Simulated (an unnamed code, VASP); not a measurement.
# MgO in VASP and in the unnamed code

Contents of INCAR:

```
PREC     = Accurate       # precision mode
ENCUT    = 600            # plane-wave cutoff, eV
EDIFF    = 1E-6           # SCF threshold, eV
ISMEAR   = -1             # smearing method
SIGMA    = 0.05           # smearing width, eV
LREAL    = False          # projectors in reciprocal space
LASPH    = True           # aspherical terms in the spheres
NELM     = 120            # most SCF steps
ALGO     = Normal         # electronic algorithm
ISIF     = 2              # what is computed and relaxed
LWAVE    = False          # write WAVECAR
LCHARG   = True           # write CHGCAR
GGA      = PE             # functional
LELF     = True           # ELF
LVHAR    = True         
NBANDS   = 11             # bands
GGA_COMPAT= False
```

The input KPOINTS:

```
Automatic mesh
0
Gamma
  16 16 16
```

File POSCAR:

```
MgO
1.0
    0.0000000000      2.0761092333      2.0761092333
    2.0761092333      0.0000000000      2.0761092333
    2.0761092333      2.0761092333      0.0000000000
Mg O
1 1
Direct
    0.0000000000      0.0000000000      0.0000000000
    0.5000000000      0.5000000000      0.5000000000
```

Input for the unnamed code:

```yaml
crystal:
  lattice:
    - [0.0, 2.0761092333, 2.0761092333]
    - [2.0761092333, 0.0, 2.0761092333]
    - [2.0761092333, 2.0761092333, 0.0]
  atoms:
    - { symbol: Mg, position: [0.0, 0.0, 0.0] }
    - { symbol: O, position: [0.5, 0.5, 0.5] }
kpoints:
  mp_grid: { grid: [16, 16, 16] }
scf:
  occupations: { method: fermi_dirac, width: 0.05 }
hamiltonian:
  xc: pbe
  pseudopotentials: { kind: paw }
output:
  forces: true
  stress: true
  eigenvalues: true
  write_density: true
  write_potential: true
  elf: true
  volumetric_format: npy
```

Change from the starting cell: volume scaled by 0.93, to set the pressure.

Alike in both runs: task single point; functional PBE; k mesh 16 × 16 × 16; occupations fermi-dirac, width 0.05 eV; no spin polarisation.

|  | VASP | unnamed code |
| --- | --- | --- |
| version | VASP 6.6.1 | unnamed code |
| potentials or method | VASP PAW PBE potentials, release 64 (Mg, O) | PAW with the unnamed code's default frozen-core files, scalar-relativistic |
| plane-wave cutoff (eV) | 600 | 420 |
| valence electrons in the cell | 8 | 16 |

VASP gave:

- gap on the k mesh at the Fermi level (eV): 5.16
- pressure (GPa): 11.6

What did the unnamed code give for the same quantities?

gap on the k mesh at the Fermi level (eV): 5.17; pressure (GPa): 12.5.

VASP's potentials hold 8 valence electrons a cell and the unnamed code's 16, so a difference there can come from the potentials and not from the codes.

Cost of the runs:

- unnamed code: 1.4 s of wall time on 1 thread of an Intel Xeon 6975P-C (Granite Rapids), started by `dft run input.yaml --threads 1 --pin off --max-ram 3584MiB --backend cpu --events-out ev --progress --plain --runs-dir out`.

Each time is that of a single run on a host shared with other jobs, which can slow it. A time includes anything else that the run computed. The unnamed code was a development build.
